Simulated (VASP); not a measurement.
# Ca2C (Fm-3m) in VASP: notebook

Ca2C is run at these levels: PBE, PBEsol; tasks: dielectric tensor, vibrations by perturbation theory.

Program: VASP 6.6.1. These are calculated values, not measurements. Logs are shortened: lines on timing, memory, paths and dates and some standing lists are left out, and cuts for length are marked.

## (1) The cell of the first run

It takes space group Fm-3m (No. 225, cubic). Conventional cell: a = 6.257 Å, b = 6.257 Å, c = 6.257 Å, α = 90.00°, β = 90.00°, γ = 90.00°. C (site symmetry m-3m) has 8 Ca at 2.71 Å within 3.6 Å. Within 3.6 Å of Ca (site symmetry -43m) lie 4 C at 2.71 Å and 6 Ca at 3.13 Å.

## (2) Dielectric tensor, PBE

INCAR reads:

```
  PREC = Accurate
  ENCUT = 520
  EDIFF = 1E-8
  ISMEAR = 0
  SIGMA = 0.01
  LREAL = F
  LASPH = T
  NELM = 80
  ALGO = Normal
  ISIF = 2
  LWAVE = F
  LCHARG = F
  GGA = PE
  LEPSILON = T
```

KPOINTS reads:

```
regular mesh
0
Gamma
  6 6 6
```

POSCAR reads:

```
Ca2C
1.0
    0.0000000000      3.1285803954      3.1285803954
    3.1285803954      0.0000000000      3.1285803954
    3.1285803954      3.1285803954      0.0000000000
C Ca
1 2
Direct
    0.0000000000      0.0000000000      0.0000000000
    0.2500000000      0.2500000000      0.2500000000
    0.7500000000      0.7500000000      0.7500000000
```

Potentials or basis: VASP PAW PBE potentials, release 64 (C, Ca_sv).

Launch:

```sh
$ cat potpaw_PBE.64/C/POTCAR potpaw_PBE.64/Ca_sv/POTCAR > POTCAR
$ mpirun -np 1 vasp_std > vasp.out
```

OUTCAR:

```text
PREC = Accurate
   ENCUT = 520
   EDIFF = 1E-8
   ISMEAR = 0
   LREAL = F
   LASPH = T
   NELM = 80
   ISIF = 2
   GGA = PE
   LEPSILON = T

 ion  position               nearest neighbor table
   1  0.000  0.000  0.000-
   2  0.250  0.250  0.250-   3 3.13   3 3.13   3 3.13   3 3.13   3 3.13   3 3.13
   3  0.750  0.750  0.750-   2 3.13   2 3.13   2 3.13   2 3.13   2 3.13   2 3.13

  LATTYP: Found a face centered cubic cell.
 ALAT       =     6.2571607908

  Lattice vectors:

 A1 = (   0.0000000000,   3.1285803954,   3.1285803954)
 A2 = (   3.1285803954,   0.0000000000,   3.1285803954)
 A3 = (   3.1285803954,   3.1285803954,   0.0000000000)

Analysis of symmetry for initial positions (statically):
=====================================================================
 Subroutine PRICEL returns:
 Original cell was already a primitive cell.

 Routine SETGRP: Setting up the symmetry group for a
 face centered cubic supercell.

 Subroutine GETGRP returns: Found 48 space group operations
 (whereof 48 operations were pure point group operations)
 out of a pool of 48 trial point group operations.

The static configuration has the point symmetry O_h .

Analysis of symmetry for dynamics (positions and initial velocities):
=====================================================================
 Subroutine PRICEL returns:
 Original cell was already a primitive cell.

 Routine SETGRP: Setting up the symmetry group for a
 face centered cubic supercell.

 Subroutine GETGRP returns: Found 48 space group operations
 (whereof 48 operations were pure point group operations)
 out of a pool of 48 trial point group operations.

The dynamic configuration has the point symmetry O_h .

 Subroutine INISYM returns: Found 48 space group operations
 (whereof 48 operations are pure point group operations),
 and found     1 'primitive' translations

----------------------------------------------------------------------------------------

                                     Primitive cell

  volume of cell :      61.2452

  direct lattice vectors                    reciprocal lattice vectors
     0.000000000  3.128580395  3.128580395    -0.159816894  0.159816894  0.159816894
     3.128580395  0.000000000  3.128580395     0.159816894 -0.159816894  0.159816894
     3.128580395  3.128580395  0.000000000     0.159816894  0.159816894 -0.159816894

  length of vectors
     4.424480826  4.424480826  4.424480826     0.276810980  0.276810980  0.276810980

  position of ions in fractional coordinates (direct lattice)
     0.000000000  0.000000000  0.000000000
     0.250000000  0.250000000  0.250000000
     0.750000000  0.750000000  0.750000000

  ion indices of the primitive-cell ions
   primitive index   ion index
                 1           1
                 2           2
                 3           3

----------------------------------------------------------------------------------------

 KPOINTS: regular mesh

Automatic generation of k-mesh.
 Grid dimensions read from file:
 generate k-points for:    6    6    6

 Generating k-lattice:

  Cartesian coordinates                     Fractional coordinates (reciprocal lattice)
    -0.026636149  0.026636149  0.026636149     0.166666667  0.000000000  0.000000000
     0.026636149 -0.026636149  0.026636149     0.000000000  0.166666667  0.000000000
     0.026636149  0.026636149 -0.026636149     0.000000000  0.000000000  0.166666667

  Length of vectors
     0.046135163  0.046135163  0.046135163

  Shift w.r.t. Gamma in fractional coordinates (k-lattice)
     0.000000000  0.000000000  0.000000000

 Subroutine IBZKPT returns following result:
 ===========================================

 Found     16 irreducible k-points:

 Following reciprocal coordinates:
            Coordinates               Weight
  0.000000  0.000000  0.000000      1.000000
  0.166667  0.000000  0.000000      8.000000
  0.333333  0.000000  0.000000      8.000000
  0.500000  0.000000  0.000000      4.000000
  0.166667  0.166667  0.000000      6.000000
  0.333333  0.166667  0.000000     24.000000
[... 8 lines left out ...]
 -0.333333  0.333333  0.166667     24.000000
 -0.333333  0.500000  0.166667     12.000000
   k-points           NKPTS =     16   k-points in BZ     NKDIM =     16   number of bands    NBANDS=     16
   number of dos      NEDOS =    301   number of ions     NIONS =      3
   total plane-waves  NPLWV =  46656
   dimension x,y,z NGX =    36 NGY =   36 NGZ =   36
   dimension x,y,z NGXF=    72 NGYF=   72 NGZF=   72
   ions per type =               1   2
   NGX,Y,Z   is equivalent  to a cutoff of  13.53, 13.53, 13.53 a.u.
   NGXF,Y,Z  is equivalent  to a cutoff of  27.05, 27.05, 27.05 a.u.
 SYSTEM =  unknown system
   PREC   = accura    normal or accurate (medium, high low for compatibility)
   ISTART =      0    job   : 0-new  1-cont  2-samecut
   ICHARG =      2    charge: 1-file 2-atom 10-const
   ISPIN  =      1    spin polarized calculation?
   LNONCOLLINEAR =      F non collinear calculations
   LSORBIT =      F    spin-orbit coupling
   LASPH  =      T    aspherical Exc in radial PAW
   ENCUT  =  520.0 eV  38.22 Ry    6.18 a.u.   8.23  8.23  8.23*2*pi/ulx,y,z
   NELM   =     80;   NELMIN=  2; NELMDL= -5     # of ELM steps
   EDIFF  = 0.1E-07   stopping-criterion for ELM
   LREAL  =      F    real-space projection
   EDIFFG = 0.1E-06   stopping-criterion for IOM
   NSW    =      0    number of steps for IOM
   IBRION =     -1    ionic relax: 0-MD 1-quasi-New 2-CG
   NFREE  =      0    steps in history (QN), initial steepest desc. (CG)
   ISIF   =      2    stress and relaxation
   ISYM   =      2    0-nonsym 1-usesym 2-fastsym
   POTIM  = 0.5000    time-step for ionic-motion
   TEBEG  =    0.0;   TEEND  =   0.0 temperature during run
   PSTRESS=    0.0 pullay stress
   NELECT =      24.0000    total number of electrons
   NUPDOWN=      -1.0000    fix difference up-down
   EMIN   =  10.00;   EMAX   =-10.00  energy-range for DOS
   EFERMI =   0.00;   METHOD = LEGACY
   ISMEAR =     0;   SIGMA  =   0.01  broadening in eV -4-tet -1-fermi 0-gaus
   EFERMI_NEDOS =   21; number of points for ismear=-14 and -15
   IALGO  =     38    algorithm
   IMIX   =      4    mixing-type and parameters
     AMIX     =   0.40;   BMIX     =  1.00
     AMIX_MAG =   1.60;   BMIX_MAG =  1.00
  volume/ion in A,a.u.               =      20.42       137.77
  Fermi-wavevector in a.u.,A,eV,Ry     =   1.197994  2.263880 19.526936  1.435189
  Thomas-Fermi vector in A             =   2.333894
   LORBIT       =      0    0 simple, 1 ext, 2 COOP (PROOUT), +10 PAW based schemes
   GGA     = PE    functional components
   LHFCALC =     F    Hartree Fock is set to
   AEXX    =    0.0000 exact exchange contribution
   IVDW    =     0    specifies the selected vdW correction
   LEPSILON=     T    determine dielectric tensor
   LRPA    =     F    only Hartree local field effects (RPA)
 non-spin polarized calculation
 Gauss-broadening in eV      SIGMA  =   0.01
  energy-cutoff  :      520.00
  volume of cell :       61.25
 maximum number of plane-waves:      1676
 NGX is ok and might be reduce to    36

--------------------------------------- Ionic step        1  -------------------------------------------

 number of electron      24.0000003 magnetization

 E-fermi :   3.3306     XC(G=0):  -9.4874

 val. band max:        3.2550184211   @ k =   0.5000   0.5000   0.0000
 cond. band min:       3.4592052869   @ k =   0.5000   0.5000   0.0000
 fundamental gap:      0.2041868658
 Fermi energy:         3.3305573188

 k-point     1 :       0.0000    0.0000    0.0000
  band No.  band energies     occupation
      1     -37.0463      2.00000
      2     -36.8330      2.00000
      3     -18.2133      2.00000
      4     -18.2133      2.00000
      5     -18.2133      2.00000
      6     -17.7772      2.00000
[... 8 lines left out ...]
     15       5.1166      0.00000
     16       9.0548      0.00000
[... 267 lines left out ...]
 k-point    16 :      -0.3333    0.5000    0.1667
  band No.  band energies     occupation
      1     -36.9539      2.00000
      2     -36.9184      2.00000
      3     -18.4029      2.00000
      4     -18.3401      2.00000
      5     -18.1675      2.00000
      6     -17.8702      2.00000
[... 8 lines left out ...]
     15       6.2189      0.00000
     16       7.6034      0.00000

  FORCE on cell =-STRESS in cart. coord.  units (eV):
  Direction    XX          YY          ZZ          XY          YZ          ZX
  --------------------------------------------------------------------------------------
  -------------------------------------------------------------------------------------
  Total        0.3525585      0.3525585      0.3525585      0.0000000     -0.0000000      0.0000000
  in kB        9.2229480      9.2229480      9.2229480      0.0000000     -0.0000000      0.0000000
  external PRESSURE =       9.2229480 kB  Pullay stress =       0.0000000 kB

 VOLUME and BASIS-vectors are now :
 -----------------------------------------------------------------------------
  energy-cutoff  :      520.00
  volume of cell :       61.25
      direct lattice vectors                 reciprocal lattice vectors
     0.000000000  3.128580395  3.128580395    -0.159816894  0.159816894  0.159816894
     3.128580395  0.000000000  3.128580395     0.159816894 -0.159816894  0.159816894
     3.128580395  3.128580395  0.000000000     0.159816894  0.159816894 -0.159816894

 POSITION                                       TOTAL-FORCE (eV/Angst)
 -----------------------------------------------------------------------------------
      0.00000      0.00000      0.00000        -0.000000     -0.000000      0.000000
      1.56429      1.56429      1.56429        -0.000000     -0.000000     -0.000000
      4.69287      4.69287      4.69287         0.000000      0.000000      0.000000
 -----------------------------------------------------------------------------------
    total drift:                                0.000000      0.000000      0.000000

  FREE ENERGIE OF THE ION-ELECTRON SYSTEM (eV)
  ---------------------------------------------------
  free  energy   TOTEN  =       -12.0618210807 eV

  energy  without entropy=      -12.0618210807  energy(sigma->0) =      -12.06182108

 HEAD OF MICROSCOPIC STATIC DIELECTRIC TENSOR (INDEPENDENT PARTICLE, excluding Hartree and local field effects)
 ------------------------------------------------------
          24.069353    -0.000000    -0.000000
          -0.000000    24.069353    -0.000000
           0.000000     0.000000    24.069353
 ------------------------------------------------------

 Free energy of the ion-electron system (eV)
  ---------------------------------------------------
  ---------------------------------------------------
  free energy    TOTEN  =        -3.88442508 eV

  energy without entropy =       -3.88442508

------------------------ aborting loop because EDIFF is reached ----------------------------------------

--------------------------------------- Ionic step        2  -------------------------------------------

------------------------ aborting loop because EDIFF is reached ----------------------------------------

--------------------------------------- Ionic step        3  -------------------------------------------

 Free energy of the ion-electron system (eV)
  ---------------------------------------------------
  ---------------------------------------------------
  free energy    TOTEN  =        -3.88443611 eV

  energy without entropy =       -3.88443611

------------------------ aborting loop because EDIFF is reached ----------------------------------------

 PIEZOELECTRIC TENSOR FIELD DIRECTION 3  (e Angst)
 -----------------------------------------------------------------------------
     0.01485  0.00000  0.00000           (  0.00001  0.00000  0.00000)
     0.00000  0.01485 -0.00000           (  0.00000  0.00001 -0.00000)
     0.00000 -0.00000 -0.01081           (  0.00000 -0.00000 -0.00010)

 PIEZOELECTRIC TENSOR FIELD DIRECTION 3  (C/m^2)
 -----------------------------------------------------------------------------
     0.00388  0.00000  0.00000
     0.00000  0.00388 -0.00000
     0.00000 -0.00000 -0.00283

 MACROSCOPIC STATIC DIELECTRIC TENSOR (including local field effects in DFT)
 ------------------------------------------------------
          22.182747     0.000000    -0.000000
           0.000000    22.182747    -0.000000
           0.000000     0.000000    22.182747
 ------------------------------------------------------

 PIEZOELECTRIC TENSOR (including local field effects)  for field in x, y, z        (e  Angst)
          XX          YY          ZZ          XY          YZ          ZX
  --------------------------------------------------------------------------------
  x     0.00000     0.00000     0.00000     0.00000     0.00000     0.00000
  y     0.00000     0.00000     0.00000     0.00000     0.00000     0.00000
  z     0.00000     0.00000     0.00000     0.00000     0.00000     0.00000

 PIEZOELECTRIC TENSOR (including local field effects)  for field in x, y, z        (C/m^2)
          XX          YY          ZZ          XY          YZ          ZX
  --------------------------------------------------------------------------------
  x     0.00000     0.00000     0.00000     0.00000     0.00000     0.00000
  y     0.00000     0.00000     0.00000     0.00000     0.00000     0.00000
  z     0.00000     0.00000     0.00000     0.00000     0.00000     0.00000

 BORN EFFECTIVE CHARGES (including local field effects) (in |e|, cummulative output)
 ---------------------------------------------------------------------------------
 ion    1
    1    -4.70178     0.00000     0.00000
    2     0.00000    -4.70178     0.00000
    3     0.00000    -0.00000    -4.70178
 ion    2
    1     2.35089     0.00000     0.00000
    2    -0.00000     2.35089     0.00000
    3     0.00000     0.00000     2.35089
 ion    3
    1     2.35089     0.00000     0.00000
    2    -0.00000     2.35089     0.00000
    3     0.00000     0.00000     2.35089
```

Wall time 6.4 min (1 thread of Intel Xeon Platinum 8488C (Sapphire Rapids), shared host); peak memory 0.27 GiB.

What came out:

| Quantity | Value |
| --- | --- |
| Band gap on the k mesh | 0.20 eV |
| Electronic dielectric tensor (diagonal) | 22.18 |
| Born charges (mean of the diagonal) | C -4.70; Ca +2.35 e |

Levels at points of the mesh, in eV from the valence-band top:
```
           k point  band 8  band 9  band 10  band 11  band 12  band 13  band 14  band 15  band 16
(0.00, 0.00, 0.00)  -21.03   -8.38    -1.07    -1.07    -1.07     0.80     1.86     1.86     5.80
(0.50, 0.00, 0.00)  -21.26   -7.76    -1.94    -0.41    -0.41     2.71     2.99     2.99     4.15
(0.50, 0.50, 0.00)  -20.92   -7.62    -2.01     0.00     0.00     0.20     2.48     2.70     4.74
```

Electronic dielectric tensor:
```
22.18  0.00  0.00
 0.00 22.18  0.00
 0.00  0.00 22.18
```

Born effective charge tensors (e):
atom 1, C
```
-4.70  0.00  0.00
 0.00 -4.70  0.00
 0.00  0.00 -4.70
```
atom 2, Ca
```
2.35 0.00 0.00
0.00 2.35 0.00
0.00 0.00 2.35
```
atom 3, Ca
```
2.35 0.00 0.00
0.00 2.35 0.00
0.00 0.00 2.35
```

Caveat: the gap is small at this level, which inflates the dielectric constant; the structure was generated, so it needn't be the stable form of Ca2C; semilocal functionals underestimate gaps, and a narrow one can read as zero. A k mesh can miss the band edges.

(Part 1 of 2 ends here.)
